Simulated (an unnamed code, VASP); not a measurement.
## Te2Mo in VASP and in the unnamed code

```
Mo Te
1.0
     3.56136    0.00000    0.00000
    -1.78068    3.08423    0.00000
     0.00000    0.00000   31.53418
Mo Te
1 2
Direct
  0.33333 0.66667 0.28540
  0.66667 0.33333 0.34214
  0.66667 0.33333 0.22867
```

Alike in both runs: task single point; functional PBE; k mesh 6 × 6 × 1; no spin polarisation.

|  | VASP | unnamed code |
| --- | --- | --- |
| version | VASP 6.6.1 | unnamed code |
| potentials or method | VASP PAW PBE potentials, release 64 (Mo_sv, Te) | plane waves, PAW |
| plane-wave cutoff (eV) | 520 | 420 |
| occupations | gaussian, width 0.01 eV | fixed |
| valence electrons in the cell | 26 | 46 |

|  | VASP | unnamed code | unnamed code less VASP |
| --- | --- | --- | --- |
| gap on the k mesh at the Fermi level (eV) | 1.04 | 1.04 | +0.001 |

VASP's potentials hold 26 valence electrons a cell and the unnamed code's 46, so a difference there can come from the potentials and not from the codes.

Spin-orbit coupling is off throughout.

Run times:

- unnamed code: 23 s of wall time on 4 threads of an Arm Neoverse V1, started by `dft run input.yaml --threads 4 --pin off --max-ram 5529MiB --backend cpu --events-out ev --progress --plain --runs-dir out`.

Each run was timed once on a shared host, so it is rough. A time includes anything else that the run computed. The unnamed code was a development build. These times show the scale of the cost.
